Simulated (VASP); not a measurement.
Set up this calculation in VASP 6.6.1, as the native input.

```yaml
Task: relaxation of cell and atoms
Functional: PBE
Potentials_or_basis: VASP PAW PBE potentials, release 64 (K_sv, Br)
Cutoff: 500 eV
k_mesh: 4 × 4 × 4
Occupations: gaussian, width 0.15 eV
Spin: no spin polarisation
Dipole_correction: no
Further_INCAR_settings: ALGO = Normal; EDIFF = 1e-07; IBRION = 2; EDIFFG = -0.08; NSW = 36; ISIF = 3
```

The structure of KBr lies in POSCAR:

```
KBr
1.0
    4.0364039800      0.0000000000      0.0000000000
    0.0000000000      4.0364039800      0.0000000000
    0.0000000000      0.0000000000      4.0364039800
K Br
1 1
Direct
    0.5000000000      0.5000000000      0.5000000000
    0.0000000000      0.0000000000      0.0000000000
```

The cell was generated, and may not be a known phase.

These files were run (other wordings do the same):

INCAR

```
SYSTEM = KBr
PREC     = Accurate       ! precision mode
ENCUT    = 500            ! plane-wave cutoff, eV
EDIFF    = 1E-7           ! SCF threshold, eV
ISMEAR   = 0              ! smearing method
SIGMA    = 0.15           ! smearing width, eV
LREAL    = .False.        ! projectors in reciprocal space
LASPH    = .True.         ! aspherical terms in the spheres
NELM     = 120            ! most SCF steps
ALGO     = Normal         ! electronic algorithm
ISIF     = 3              ! what is computed and relaxed
LWAVE    = .False.        ! write WAVECAR
LCHARG   = .False.        ! write CHGCAR
GGA      = PE             ! functional
IBRION   = 2              ! ionic algorithm
NSW      = 36             ! ionic steps
EDIFFG   = -0.08          ! ionic threshold
GGA_COMPAT= .False.      
NELMIN   = 4
```

KPOINTS

```
Automatic mesh
0
Gamma
  4 4 4
  0 0 0
```

Potentials or basis: VASP PAW PBE potentials, release 64 (K_sv, Br).

Launch:

```bash
$ cat potpaw_PBE.64/K_sv/POTCAR potpaw_PBE.64/Br/POTCAR > POTCAR
$ mpirun -np 1 vasp_std > vasp.out
```

Results of the run:

The pressure after relaxing is 0.1 GPa and the band gap on the k mesh is 3.88 eV (least direct gap 4.14 eV).

Caveat: the relaxation stopped at its first step, so nothing moved.

Wall time 11 s on 1 thread of Intel(R) Xeon(R) 6975P-C (Granite Rapids), on a shared host, peak memory 0.16 GiB.
